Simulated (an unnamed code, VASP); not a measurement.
One calculation of Pt3Cl, two programs

```
CELL_PARAMETERS angstrom
6.68950 0.00000 0.00000
-3.34475 5.79328 0.00000
0.00000 0.00000 3.62732
ATOMIC_POSITIONS crystal
Pt 0.83303 0.66606 0.25000
Pt 0.16697 0.83303 0.75000
Pt 0.33394 0.16697 0.25000
Pt 0.16697 0.33394 0.75000
Pt 0.83303 0.16697 0.25000
Pt 0.66606 0.83303 0.75000
Cl 0.33333 0.66667 0.25000
Cl 0.66667 0.33333 0.75000
```

Alike in both runs: functional PBE; k mesh 6 × 6 × 10; occupations gaussian, width 0.1 eV; no spin polarisation.

The unnamed code relaxed the structure, and its values are those at the end. VASP's run is a single point on that final structure, the one shown.

|  | VASP | unnamed code |
| --- | --- | --- |
| version | VASP 6.6.1 | unnamed code |
| potentials or method | VASP PAW PBE potentials, release 64 (Pt, Cl) | scalar-relativistic, plane waves, PAW |
| plane-wave cutoff (eV) | 520 | 420 |
| valence electrons in the cell | 74 | 122 |

```csv
,VASP,unnamed code,unnamed code less VASP
gap on the k mesh at the Fermi level (eV),none,none,-
pressure (GPa),-0.2,0.0,+0.22
rms of the force components (eV/Å),0.008,0.000,-0.0076
```

A gap of «none» marks a metal or a gap that the smearing closes. VASP's potentials hold 74 valence electrons a cell and the unnamed code's 122, so a difference there can come from the potentials and not from the codes.

Neither program's run includes spin-orbit coupling.

Time and hardware:

- unnamed code: 133 s of wall time on 1 thread of an Arm Neoverse V2, started by `dft run input.yaml --threads 1 --pin off --max-ram 2560MiB --backend cpu --events-out ev --progress --plain --runs-dir out`.

Each run was timed once on a shared host, so it is rough. The unnamed code's time covers its whole relaxation, of 5 steps. The unnamed code was a development build.
